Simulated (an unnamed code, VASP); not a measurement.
# Two plane-wave programs on EuS

```
CELL_PARAMETERS angstrom
0.00000 2.97850 2.97850
2.97850 0.00000 2.97850
2.97850 2.97850 0.00000
ATOMIC_POSITIONS crystal
Eu 0.00000 0.00000 0.00000
S 0.50000 0.50000 0.50000
```

Alike in both runs: task relaxation of cell and atoms; functional PBEsol; dispersion D3(BJ); k mesh 8 × 8 × 8; occupations fermi-dirac, width 0.05 eV; collinear spin.

|  | VASP | unnamed code |
| --- | --- | --- |
| version | VASP 6.6.1 | unnamed code |
| potentials or method | VASP PAW PBE potentials, release 64 (Eu, S) | unnamed-code PAW |
| plane-wave cutoff (eV) | 600 | 420 |
| valence electrons in the cell | 23 | 23 |

|  | VASP | unnamed code | unnamed code less VASP |
| --- | --- | --- | --- |
| net moment per atom (μB) | 3.44 | 3.44 | +0.003 |
| size of the moment on the site where the two differ most (μB) | 6.51 | 6.61 | +0.104 |
| relaxed volume (Å³/atom) | 22.36 | 22.44 | +0.084 |
| relaxed length of the cell vector where the two differ most in proportion (Å) | 3.984 | 3.989 | +0.0050 |

VASP's potentials were made for PBE, not for PBEsol. Site moments also hang on the region over which each program counts them.

Spin-orbit coupling is off throughout. Noted on VASP's run: the volume moved by over 15 %. Noted on the unnamed code's run: the volume moved by over 15 %; the plane-wave basis is chosen anew once the cell has moved, so the energies of steps on either side of that aren't comparable.

How long it took:

|  | VASP | unnamed code |
| --- | --- | --- |
| wall time | not given | 11 s |
| run on | 1 core | 2 threads |
| processor | AMD EPYC 9R14 (Zen 4) | Arm Neoverse V1 |
| launch command | `mpirun -np 1 vasp_std > vasp.out` | `dft run input.yaml --threads 2 --pin off --max-ram 5632MiB --backend cpu --events-out ev --progress --plain --runs-dir out` |

Each time is that of a single run on a shared host, so it is rough. The unnamed code's time covers its whole relaxation, of 5 steps. The unnamed code was a development build. These times show the scale of the cost.
